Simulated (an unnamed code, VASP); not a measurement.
# Two plane-wave programs on ZrSc3F2

```
Zr Sc F
1.0
     4.09036    0.00000    0.00000
     0.00000    4.39548    0.00000
     0.00000    0.00000    5.26691
Zr Sc F
1 3 2
Cartesian
  2.0452 0.0000 0.0000
  0.0000 0.0000 1.1787
  0.0000 0.0000 4.0882
  0.0000 2.1977 0.0000
  2.0452 3.8114 2.6335
  2.0452 0.5841 2.6335
```

Alike in both runs: task relaxation of cell and atoms; functional PBE; k mesh 4 × 4 × 4; occupations gaussian, width 0.1 eV; no spin polarisation.

|  | VASP | unnamed code |
| --- | --- | --- |
| version | VASP 6.6.1 | unnamed code |
| potentials or method | VASP PAW PBE potentials, release 64 (Zr_sv, Sc_sv, F), cutoff 600 eV | scalar-relativistic, plane waves, PAW |
| valence electrons in the cell | 59 | 59 |

The unnamed code gave:

| Quantity | Value |
| --- | --- |
| gap on the k mesh at the Fermi level, each at its own relaxed structure (eV) | none |
| relaxed volume (Å³/atom) | 21.50 |
| relaxed cell length with the largest relative difference (Å) | 8.206 |

Problem. What did VASP give for the same quantities?

Solution. gap on the k mesh at the Fermi level, each at its own relaxed structure (eV): none; relaxed volume (Å³/atom): 19.96; relaxed cell length with the largest relative difference (Å): 7.616.

A gap of «none» marks a metal or a gap that the smearing closes. One of these differences is far larger than is usual between the two programs; its cause wasn't traced.

The k mesh is coarse, so the values compare programs but aren't converged. Noted on VASP's run: the standard files for N, O and F lose accuracy on very short bonds; the volume moved by over 15 %.

How long it took:

- unnamed code: 173 s of wall time on 1 thread of an Arm Neoverse V2, started by `dft run input.yaml --threads 1 --pin off --max-ram 2560MiB --backend cpu --events-out ev --progress --plain --runs-dir out`.

Each run was timed once on a shared host, so it is rough. The unnamed code's time covers its whole relaxation, of 24 steps. The unnamed code was a development build.
